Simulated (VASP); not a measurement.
## NbIn2Se3: single point with PBE

NbIn2Se3:

```
CELL_PARAMETERS angstrom
3.62601 2.09348 3.37577
-3.62601 2.09348 3.37577
0.00000 -4.18696 3.37577
ATOMIC_POSITIONS crystal
Nb 0.50000 0.50000 0.50000
In 0.85676 0.85676 0.85676
In 0.14324 0.14324 0.14324
Se 0.50000 0.00000 0.50000
Se 0.50000 0.50000 0.00000
Se 0.00000 0.50000 0.50000
```

The cell was generated, and may not be a known phase.

```
Program             : VASP 6.6.1
Task                : single point
Functional          : PBE
Potentials or basis : VASP PAW PBE potentials, release 64 (Nb_sv, In_d, Se)
Cutoff              : 500 eV
k mesh              : 3 × 3 × 3
Occupations         : gaussian, width 0.15 eV
Spin                : no spin polarisation
```

```
Pressure               : 0.2 GPa
Largest force          : 0.008 eV/Å
Band gap on the k mesh : zero (an odd number of electrons rules out a gap without spin polarisation)
```

Forces in eV/Å, atoms in the order of the input:
```
Nb   0.000  0.000  0.000
In   0.000  0.000 -0.008
In   0.000  0.000  0.008
Se   0.000  0.000  0.000
Se   0.000  0.000  0.000
Se   0.000  0.000  0.000
```

Stress tensor (GPa, compression positive):
```
 0.34  0.00  0.00
 0.00  0.34  0.00
 0.00  0.00 -0.06
```

Levels at points of the mesh, in eV from the Fermi level:
```
           k point  band 26  band 27  band 28  band 29  band 30  band 31
(0.00, 0.00, 0.00)    -1.46    -1.46    -1.46    -1.12    -1.12     0.17
```

It took 38 s on 1 thread of Intel Xeon 8481C (shared host), peak memory 0.25 GiB.

Caveat: the k points lie up to 0.39 Å⁻¹ apart, too coarse for converged energies and pressures of a metal; spin-orbit coupling is left out, which moves the levels of the heavy elements; an odd number of electrons without spin polarisation forces a metal; a magnetic or distorted state may lie lower.
